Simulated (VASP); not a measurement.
# As (R-3m) in VASP: further runs

The runs below take As through single point, with LDA, PBEsol+D3(BJ), RPBE+D4.

Program: VASP 6.6.1. These are calculated values, not measurements. Logs are shortened: lines on timing, memory, paths and dates and some standing lists are left out, and cuts for length are marked.

## 1. The cell of the first run

It takes space group R-3m (No. 166, trigonal). Conventional cell: a = 3.787 Å, b = 3.787 Å, c = 10.612 Å, α = 90.00°, β = 90.00°, γ = 120.00°. As (site symmetry 3m) has 6 As at 2.52 to 3.16 Å within 3.3 Å.

## 2. Single point, LDA (volume scaled by 1.02)

INCAR reads:

```
SYSTEM = As
  ALGO = Normal
  EDIFF = 1E-6
  ENCUT = 520
  GGA = CA
  ISIF = 2
  ISMEAR = -1
  LASPH = .TRUE.
  LCHARG = .FALSE.
  LREAL = .FALSE.
  LWAVE = .FALSE.
  NBANDS = 12
  NELM = 60
  PREC = Accurate
  SIGMA = 0.05
```

KPOINTS reads:

```
k-points
0
G
  9 9 9
  0 0 0
```

POSCAR reads:

```
As
1.0
    1.8932528703      1.0930700543      3.5373346065
   -1.8932528703      1.0930700543      3.5373346065
    0.0000000000     -2.1861401086      3.5373346065
As
2
Direct
    0.2260000000      0.2260000000      0.2260000000
    0.7740000000      0.7740000000      0.7740000000
```

Potentials or basis: VASP PAW LDA potentials, release 64 (As).

Started as:

```
cat potpaw_LDA.64/As/POTCAR > POTCAR
mpirun -np 1 vasp_std > vasp.out
```

OUTCAR:

```text
SYSTEM = As
   EDIFF = 1E-6
   ENCUT = 520
   GGA = CA
   ISIF = 2
   ISMEAR = -1
   LASPH = .TRUE.
   LREAL = .FALSE.
   NELM = 60
   PREC = Accurate

 ion  position               nearest neighbor table
   1  0.226  0.226  0.226-   2 2.52   2 2.52   2 2.52
   2  0.774  0.774  0.774-   1 2.52   1 2.52   1 2.52

  LATTYP: Found a trigonal (rhomboedric) cell.
 ALAT       =     4.1583584132
 COS(alpha) =     0.5854247172

  Lattice vectors:

 A1 = (   1.8932528703,   1.0930700543,   3.5373346065)
 A2 = (  -1.8932528703,   1.0930700543,   3.5373346065)
 A3 = (   0.0000000000,  -2.1861401086,   3.5373346065)

Analysis of symmetry for initial positions (statically):
=====================================================================
 Subroutine PRICEL returns:
 Original cell was already a primitive cell.

 Routine SETGRP: Setting up the symmetry group for a
 trigonal (rhombohedral) supercell.

 Subroutine GETGRP returns: Found 12 space group operations
 (whereof 12 operations were pure point group operations)
 out of a pool of 12 trial point group operations.

The static configuration has the point symmetry D_3d.

Analysis of symmetry for dynamics (positions and initial velocities):
=====================================================================
 Subroutine PRICEL returns:
 Original cell was already a primitive cell.

 Routine SETGRP: Setting up the symmetry group for a
 trigonal (rhombohedral) supercell.

 Subroutine GETGRP returns: Found 12 space group operations
 (whereof 12 operations were pure point group operations)
 out of a pool of 12 trial point group operations.

The dynamic configuration has the point symmetry D_3d.

 Subroutine INISYM returns: Found 12 space group operations
 (whereof 12 operations are pure point group operations),
 and found     1 'primitive' translations

----------------------------------------------------------------------------------------

                                     Primitive cell

  volume of cell :      43.9222

  direct lattice vectors                    reciprocal lattice vectors
     1.893252870  1.093070054  3.537334606     0.264095731  0.152475741  0.094232910
    -1.893252870  1.093070054  3.537334606    -0.264095731  0.152475741  0.094232910
     0.000000000 -2.186140109  3.537334606     0.000000000 -0.304951482  0.094232910

  length of vectors
     4.158358413  4.158358413  4.158358413     0.319179022  0.319179022  0.319179022

  position of ions in fractional coordinates (direct lattice)
     0.226000000  0.226000000  0.226000000
[... 83 lines left out ...]
   NFREE  =      0    steps in history (QN), initial steepest desc. (CG)
   ISIF   =      2    stress and relaxation
   ISYM   =      2    0-nonsym 1-usesym 2-fastsym
   POTIM  = 0.5000    time-step for ionic-motion
   TEBEG  =    0.0;   TEEND  =   0.0 temperature during run
   PSTRESS=    0.0 pullay stress
   NELECT =      10.0000    total number of electrons
   NUPDOWN=      -1.0000    fix difference up-down
   EMIN   =  10.00;   EMAX   =-10.00  energy-range for DOS
   EFERMI =   0.00;   METHOD = LEGACY
   ISMEAR =    -1;   SIGMA  =   0.05  broadening in eV -4-tet -1-fermi 0-gaus
   EFERMI_NEDOS =   21; number of points for ismear=-14 and -15
   IALGO  =     38    algorithm
   IMIX   =      4    mixing-type and parameters
     AMIX     =   0.40;   BMIX     =  1.00
     AMIX_MAG =   1.60;   BMIX_MAG =  1.00
  volume/ion in A,a.u.               =      21.96       148.20
  Fermi-wavevector in a.u.,A,eV,Ry     =   0.999647  1.889060 13.596232  0.999295
  Thomas-Fermi vector in A             =   2.131951
   LORBIT       =      0    0 simple, 1 ext, 2 COOP (PROOUT), +10 PAW based schemes
   GGA     = CA    functional components
   LHFCALC =     F    Hartree Fock is set to
   AEXX    =    0.0000 exact exchange contribution
   IVDW    =     0    specifies the selected vdW correction
   LEPSILON=     F    determine dielectric tensor
   LRPA    =     F    only Hartree local field effects (RPA)
 non-spin polarized calculation
  energy-cutoff  :      520.00
  volume of cell :       43.92
 maximum number of plane-waves:      1198
   NGX = 15   NGY = 15   NGZ = 15

 number of electron      10.0000000 magnetization

 number of electron       9.9999999 magnetization

 Free energy of the ion-electron system (eV)
  ---------------------------------------------------
  ext. energy  EPLUGINS =         0.00000000
  ---------------------------------------------------
  free energy    TOTEN  =       -10.75686139 eV

  energy without entropy =      -10.75534753  energy(sigma->0) =      -10.75610446

 E-fermi :   5.1584     XC(G=0): -10.0737

 val. band max:        5.0911086177   @ k =   0.4444   0.0000  -0.0000
 cond. band min:       5.1830797159   @ k =   0.4444   0.3333   0.3333
 fundamental gap:      0.0919710982
 Fermi energy:         5.1584100720

 k-point     1 :       0.0000    0.0000    0.0000
  band No.  band energies     occupation
      1      -9.6807      2.00000
      2      -0.7406      2.00000
      3       2.8071      2.00000
      4       3.2301      2.00000
      5       3.2301      2.00000
      6       6.7711      0.00000
      7       8.0551      0.00000
      8       8.0551      0.00000
      9      12.1092      0.00000
     10      12.1092      0.00000
     11      12.5691      0.00000
     12      13.9872      0.00000
[... 331 lines left out ...]
 k-point    24 :       0.4444    0.4444   -0.0000
  band No.  band energies     occupation
      1      -7.1708      2.00000
      2      -4.3414      2.00000
      3      -0.5172      2.00000
      4       1.2199      2.00000
      5       1.2294      2.00000
      6       6.7090      0.00000
      7      10.4412      0.00000
      8      11.7807      0.00000
      9      11.8878      0.00000
     10      15.6788      0.00000
     11      16.4460      0.00000
     12      17.7743      0.00000

 [... further k-points ...]
[... 5 lines left out ...]
  --------------------------------------------------------------------------------------
  -------------------------------------------------------------------------------------
  Total       -0.6460952     -0.6460952     -0.6847708      0.0000000      0.0000000      0.0000000
  in kB      -23.5680202    -23.5680202    -24.9788134      0.0000000      0.0000000      0.0000000
  external PRESSURE =     -24.0382846 kB  Pullay stress =       0.0000000 kB

 VOLUME and BASIS-vectors are now :
 -----------------------------------------------------------------------------
  energy-cutoff  :      520.00
  volume of cell :       43.92
      direct lattice vectors                 reciprocal lattice vectors
     1.893252870  1.093070054  3.537334606     0.264095731  0.152475741  0.094232910
    -1.893252870  1.093070054  3.537334606    -0.264095731  0.152475741  0.094232910
     0.000000000 -2.186140109  3.537334606     0.000000000 -0.304951482  0.094232910

 POSITION                                       TOTAL-FORCE (eV/Angst)
 -----------------------------------------------------------------------------------
      0.00000      0.00000      2.39831         0.000000     -0.000000      0.200030
      0.00000      0.00000      8.21369         0.000000      0.000000     -0.200030
 -----------------------------------------------------------------------------------
    total drift:                               -0.000000     -0.000000      0.000000

  FREE ENERGIE OF THE ION-ELECTRON SYSTEM (eV)
  ---------------------------------------------------
  free  energy   TOTEN  =       -10.7568613885 eV

  energy  without entropy=      -10.7553475278  energy(sigma->0) =      -10.75610446
```

Run time: 18 s. Hardware: 1 thread of Intel Xeon Platinum 8488C (Sapphire Rapids), shared host; peak memory 0.17 GiB.

Results:

* Free energy: -10.7569 eV
* Pressure: -2.4 GPa
* Largest force: 0.200 eV/Å
* Band gap on the k mesh: zero (band 5 reaches 5.18 eV, above the bottom of band 6 at 5.09 eV)

Forces in eV/Å, atoms in the order of the input:
```
As   0.000  0.000  0.200
As   0.000  0.000 -0.200
```

Levels at points of the mesh, in eV from the Fermi level:
| k point | band 2 | band 3 | band 4 | band 5 | band 6 | band 7 | band 8 | band 9 |
| --- | --- | --- | --- | --- | --- | --- | --- | --- |
| (0.00, 0.00, 0.00) | -5.90 | -2.35 | -1.93 | -1.93 | 1.61 | 2.90 | 2.90 | 6.95 |

Caveat: the cell differs from its parent crystal (volume scaled by 1.02).

## 3. Single point, LDA (volume scaled by 1.04)

INCAR reads:

```
PREC = Accurate
ENCUT = 520
EDIFF = 1E-7
ISMEAR = -1
SIGMA = 0.05
LREAL = False
LASPH = True
NELM = 80
ALGO = Normal
ISIF = 2
LWAVE = False
LCHARG = False
GGA = CA
NBANDS = 12
```

KPOINTS reads:

```
regular mesh
0
Gamma
  9 9 9
```

POSCAR reads:

```
As
1.0
    1.9055470646      1.1001681106      3.5603049553
   -1.9055470646      1.1001681106      3.5603049553
    0.0000000000     -2.2003362214      3.5603049553
As
2
Direct
    0.2260000000      0.2260000000      0.2260000000
    0.7740000000      0.7740000000      0.7740000000
```

Potentials or basis: VASP PAW LDA potentials, release 64 (As).

Started as:

```
cat potpaw_LDA.64/As/POTCAR > POTCAR
mpirun -np 1 vasp_std > vasp.out
```

Wall time 26 s (1 thread of Intel Xeon Platinum 8488C (Sapphire Rapids), shared host); peak memory 0.17 GiB.

It converged, with:

- Free energy: -10.7403 eV
- Pressure: -3.7 GPa
- Largest force: 0.075 eV/Å
- Band gap on the k mesh: zero (band 5 reaches 4.95 eV, above the bottom of band 6 at 4.87 eV)

Forces in eV/Å, atoms in the order of the input:
```
As   0.000  0.000  0.075
As   0.000  0.000 -0.075
```

Stress tensor (GPa, compression positive):
```
-3.85  0.00  0.00
 0.00 -3.85  0.00
 0.00  0.00 -3.50
```

Levels at points of the mesh, in eV from the Fermi level:
```tsv
k point	band 3	band 4	band 5	band 6	band 7	band 8
(0.00, 0.00, 0.00)	-2.27	-1.87	-1.87	1.63	2.88	2.88
```

Caveat: the cell differs from its parent crystal (volume scaled by 1.04).

## 4. Single point, LDA (volume scaled by 1.06)

INCAR reads:

```
  PREC = Accurate
  ENCUT = 520
  EDIFF = 1E-6
  ISMEAR = -1
  SIGMA = 0.05
  LREAL = False
  LASPH = True
  NELM = 80
  ALGO = Normal
  ISIF = 2
  LWAVE = False
  LCHARG = True
  GGA = CA
  LELF = True
  LVHAR = True
  NBANDS = 12
```

KPOINTS is that of step 3.

POSCAR reads:

```
As
1.0
    1.9176846343      1.1071757398      3.5829826684
   -1.9176846343      1.1071757398      3.5829826684
    0.0000000000     -2.2143514796      3.5829826684
As
2
Direct
    0.2260000000      0.2260000000      0.2260000000
    0.7740000000      0.7740000000      0.7740000000
```

Started as:

```
cat potpaw_LDA.64/As/POTCAR > POTCAR
mpirun -np 1 vasp_std > vasp.out
```

Wall time 20 s (1 thread of Intel Xeon Platinum 8488C (Sapphire Rapids), shared host); peak memory 0.17 GiB.

Results (log left out):

```
Free energy            : -10.7171 eV
Pressure               : -4.9 GPa
Largest force          : 0.042 eV/Å
Band gap on the k mesh : zero (band 5 reaches 4.73 eV, above the bottom of band 6 at 4.65 eV)
```

Forces in eV/Å, atoms in the order of the input:
```
As   0.000  0.000 -0.042
As   0.000  0.000  0.042
```

Stress tensor (GPa, compression positive):
```
-5.18  0.00  0.00
 0.00 -5.18  0.00
 0.00  0.00 -4.38
```

Levels at points of the mesh, in eV from the Fermi level:
| k point | band 2 | band 3 | band 4 | band 5 | band 6 | band 7 | band 8 | band 9 |
| --- | --- | --- | --- | --- | --- | --- | --- | --- |
| (0.00, 0.00, 0.00) | -6.05 | -2.20 | -1.81 | -1.81 | 1.64 | 2.86 | 2.86 | 7.00 |

Caveat: the cell differs from its parent crystal (volume scaled by 1.06).

## 5. Single point, PBEsol+D3(BJ)

This run uses another cell than the first one, of 19.81 Å³/atom, 0.902 times its volume.

INCAR reads:

```
PREC     = Accurate       # precision mode
ENCUT    = 520            # plane-wave cutoff, eV
EDIFF    = 1E-6           # SCF threshold, eV
ISMEAR   = -1             # smearing method
SIGMA    = 0.05           # smearing width, eV
LREAL    = False          # projectors in reciprocal space
LASPH    = True           # aspherical terms in the spheres
NELM     = 60             # most SCF steps
ALGO     = Normal         # electronic algorithm
ISIF     = 2              # what is computed and relaxed
LWAVE    = False          # write WAVECAR
LCHARG   = False          # write CHGCAR
GGA      = PS             # functional
IVDW     = 12             # dispersion correction
NBANDS   = 12             # bands
```

KPOINTS reads:

```
Automatic mesh
0
Gamma
  9 9 9
```

POSCAR reads:

```
As
1.0
    1.8725174244      1.0810984390      3.2617358610
   -1.8725174244      1.0810984390      3.2617358610
    0.0000000000     -2.1621968781      3.2617358610
As
2
Direct
    0.2323461323      0.2323461323      0.2323461323
    0.7676538677      0.7676538677      0.7676538677
```

Potentials or basis: VASP PAW PBE potentials, release 64 (As).

Started as:

```
cat potpaw_PBE.64/As/POTCAR > POTCAR
mpirun -np 1 vasp_std > vasp.out
```

OUTCAR:

```text
PREC = Accurate
   ENCUT = 520
   EDIFF = 1E-6
   ISMEAR = -1
   LREAL = False
   LASPH = True
   NELM = 60
   ISIF = 2
   GGA = PS
   IVDW = 12
 IVDW          = 12

 ion  position               nearest neighbor table
   1  0.232  0.232  0.232-   2 2.52   2 2.52   2 2.52
   2  0.768  0.768  0.768-   1 2.52   1 2.52   1 2.52

  LATTYP: Found a trigonal (rhomboedric) cell.
 ALAT       =     3.9133126845
 COS(alpha) =     0.5420768182

  Lattice vectors:

[... 548 lines left out ...]

 Edisp (eV)   -0.79841

 E8    (eV) :    -0.5126

  FORCE on cell =-STRESS in cart. coord.  units (eV):
  Direction    XX          YY          ZZ          XY          YZ          ZX
  --------------------------------------------------------------------------------------
  -------------------------------------------------------------------------------------
  Total       0.13165     0.13165     0.08337     0.00000    -0.00000     0.00000
  in kB       5.32415     5.32415     3.37138     0.00000    -0.00000     0.00000
  external pressure =        4.67 kB  Pullay stress =        0.00 kB

 VOLUME and BASIS-vectors are now :
 -----------------------------------------------------------------------------
  energy-cutoff  :      520.00
  volume of cell :       39.62
      direct lattice vectors                 reciprocal lattice vectors
     1.872517424  1.081098439  3.261735861     0.267020212  0.154164191  0.102195073
    -1.872517424  1.081098439  3.261735861    -0.267020212  0.154164191  0.102195073
     0.000000000 -2.162196878  3.261735861     0.000000000 -0.308328383  0.102195073

 POSITION                                       TOTAL-FORCE (eV/Angst)
 -----------------------------------------------------------------------------------
      0.00000     -0.00000      2.27356         0.000000     -0.000000      0.056587
      0.00000     -0.00000      7.51165         0.000000      0.000000     -0.056587
 -----------------------------------------------------------------------------------
    total drift:                               -0.000000     -0.000000     -0.000000

  FREE ENERGIE OF THE ION-ELECTRON SYSTEM (eV)
  ---------------------------------------------------
  free  energy   TOTEN  =       -11.0017703794 eV

  energy  without entropy=      -11.0000075695  energy(sigma->0) =      -11.00088897
```

OSZICAR:

```text
N       E                     dE             d eps       ncg     rms          rms(c)
DAV:   1     0.275257524280E+02    0.27526E+02   -0.42452E+03  2040   0.703E+02
DAV:   2    -0.865970929830E+01   -0.36185E+02   -0.34511E+02  2772   0.114E+02
DAV:   3    -0.102245369031E+02   -0.15648E+01   -0.15596E+01  2560   0.236E+01
DAV:   4    -0.102313359891E+02   -0.67991E-02   -0.67986E-02  2292   0.176E+00
DAV:   5    -0.102313493295E+02   -0.13340E-04   -0.13340E-04  2560   0.859E-02    0.356E+00
DAV:   6    -0.102135149967E+02    0.17834E-01   -0.37282E-03  2324   0.356E-01    0.212E+00
DAV:   7    -0.102033183919E+02    0.10197E-01   -0.86238E-03  2300   0.552E-01    0.662E-02
DAV:   8    -0.102033512040E+02   -0.32812E-04   -0.15752E-04  2408   0.797E-02    0.183E-02
DAV:   9    -0.102033600072E+02   -0.88032E-05   -0.12926E-05  2484   0.225E-02    0.759E-03
DAV:  10    -0.102033594921E+02    0.51514E-06   -0.11102E-06  1656   0.574E-03
   1 F= -.11001770E+02 E0= -.11000889E+02  d E =-.176281E-02
```

It took 14 s on 1 thread of AMD EPYC 9R45 (Zen 5), shared host; peak memory 0.16 GiB.

Results:

```
Free energy                : -11.0018 eV
Pressure                   : 0.5 GPa
Largest force              : 0.057 eV/Å
Band gap on the k mesh     : zero (band 5 reaches 6.22 eV, above the bottom of band 6 at 6.21 eV)
Dispersion energy per atom : -0.399 eV
```

Forces on the atoms (eV/Å):
```
As   0.000  0.000  0.057
As   0.000  0.000 -0.057
```

Caveat: the PAW data sets were made with another functional, which shifts forces and pressure a little; pairwise dispersion overbinds metals, which lowers pressure and volume.

(Part 1 of 2 ends here.)
